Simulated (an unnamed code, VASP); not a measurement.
# IrRu2: VASP beside the unnamed code

```
Ru Ir
1.0
     3.02502    0.00000    0.00000
    -1.51251    2.61974    0.00000
     0.00000    0.00000    4.92418
Ru Ir
2 1
Direct
  0.66667 0.33333 0.77600
  0.33333 0.66667 0.22400
  0.00000 0.00000 0.00000
```

Change from the starting cell: species swapped into the Ni2H type (P-3m1, No. 164).

Alike in both runs: task single point; functional PBE; k mesh 6 × 6 × 4; occupations gaussian, width 0.1 eV; no spin polarisation.

|  | VASP | unnamed code |
| --- | --- | --- |
| version | VASP 6.6.1 | unnamed code |
| potentials or method | VASP PAW PBE potentials, release 64 (Ru_pv, Ir) | scalar-relativistic, plane waves, PAW |
| plane-wave cutoff (eV) | 520 | 420 |
| valence electrons in the cell | 37 | 49 |

|  | VASP | unnamed code | unnamed code less VASP |
| --- | --- | --- | --- |
| gap on the k mesh at the Fermi level (eV) | none | none | - |
| rms of the force components (eV/Å) | 11.028 | 10.969 | -0.0588 |

Atom by atom the forces differ by 0.059 eV/Å (rms over components). A gap of «none» marks a metal or a gap that the smearing closes. With one functional, cell and mesh, what is left measures potentials, basis and numerics. VASP's potentials hold 37 valence electrons a cell and the unnamed code's 49, so a difference there can come from the potentials and not from the codes.

The k mesh is coarse, so the values compare programs but aren't converged. Spin-orbit coupling is off throughout.

Time and hardware:

|  | VASP | unnamed code |
| --- | --- | --- |
| wall time | not given | 1 s |
| run on | 1 core | 1 thread |
| processor | Intel Xeon 8259CL | Intel Xeon Gold 6455B (Sapphire Rapids) |
| launch command | `mpirun -np 1 vasp_std > vasp.out` | `dft run input.yaml --threads 1 --pin off --max-ram 2560MiB --backend cpu --events-out ev --progress --plain --runs-dir out` |

Each time is that of a single run on a shared host, so it is rough. A run may also have computed things that aren't shown. The unnamed code was a development build.
